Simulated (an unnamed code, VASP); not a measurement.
# One calculation of HfMg2, two programs

```
Mg Hf
1.0
     0.00000    3.46806    3.46806
     3.46806    0.00000    3.46806
     3.46806    3.46806    0.00000
Mg Hf
2 1
Direct
  0.25000 0.25000 0.25000
  0.75000 0.75000 0.75000
  0.00000 0.00000 0.00000
```

Alike in both runs: task relaxation of cell and atoms; functional PBE; k mesh 12 × 12 × 12; occupations gaussian, width 0.1 eV; no spin polarisation.

|  | VASP | unnamed code |
| --- | --- | --- |
| version | VASP 6.6.1 | unnamed code |
| potentials or method | VASP PAW PBE potentials, release 64 (Mg, Hf_pv) | scalar-relativistic, plane waves, PAW |
| plane-wave cutoff (eV) | 600 | 420 |
| valence electrons in the cell | 14 | 46 |

The unnamed code gave:

* gap on the k mesh at the Fermi level, each at its own relaxed structure (eV): none
* relaxed volume (Å³/atom): 27.92
* relaxed length of the cell vector where the two differ most in proportion (Å): 4.911

Task: Estimate VASP's values.

Result: gap on the k mesh at the Fermi level, each at its own relaxed structure (eV): none; relaxed volume (Å³/atom): 27.87; relaxed length of the cell vector where the two differ most in proportion (Å): 4.908.

A gap of «none» marks a metal or a gap that the smearing closes. VASP's potentials hold 14 valence electrons a cell and the unnamed code's 46, so a difference there can come from the potentials and not from the codes.

Spin-orbit coupling is off throughout.

Cost of the runs:

- unnamed code: 27 s of wall time on 1 thread of an Intel Xeon at 2.7 GHz, started by `dft run input.yaml --threads 1 --pin off --max-ram 2560MiB --backend cpu --events-out ev --progress --plain --runs-dir out`.

Each time is that of a single run on a shared host, so it is rough. The unnamed code's time covers its whole relaxation, of 3 steps. The unnamed code was a development build.
